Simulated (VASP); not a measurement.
Runs of VASP 6.6.1 on Cs2As. The structure is that of space group Fm-3m (No. 225), or close to it. The cells are those of the table. 

| task | cell | k mesh | gap on the mesh (eV) | pressure (GPa) | relaxed volume (Å³/atom) |
| --- | --- | --- | --- | --- | --- |
| relaxation of cell and atoms | relaxed from a = 5.363 Å, angles 60.0°, 3 atoms | 4 × 4 × 4 | none | 0.0 | (a) |
| single point | a = 5.956 Å, angles 60.0°, 3 atoms | 4 × 4 × 4 | none | 0.1 | - |
| single point | a = 5.957 Å, angles 60.0°, 3 atoms | 4 × 4 × 4 | none | 0.1 | - |
| single point | a = 5.960 Å, angles 60.0°, 3 atoms | 5 × 5 × 5 | none | 0.1 | - |
| relaxation of cell and atoms | relaxed from a = 5.363 Å, angles 60.0°, 3 atoms | 5 × 5 × 5 | none | 0.0 | 50.25 |

Alike in all rows: level PBEsol; potentials or basis VASP PAW PBE potentials, release 64 (Cs_sv, As); no spin polarisation; cutoff (eV) 500; smearing fermi-dirac 0.0902 eV.

Q: Fill in the values left out.

A: (a) 50.17.

Caveats: the PAW data sets were made with another functional, which shifts forces and pressure a little; spin-orbit coupling is left out, which moves the levels of the heavy elements; the volume moved by over 15 % at a fixed basis, so the end points are rough (at least some runs).

A k mesh can miss the band edges, and the runs leave out spin-orbit coupling on As, Cs.

A gap of «none» marks levels without a gap at the run's occupations.

Wall time of the runs with 3 atoms in the input: PBEsol single point (3 runs), 31 to 38 s each; PBEsol cell relaxation (2 runs), 79 to 83 s each. They ran on one MPI rank of Intel Xeon 8481C. Launch command: `mpirun -np 1 vasp_std > vasp.out`. This isn't a like-for-like benchmark. The hosts were shared, so the times are rough.
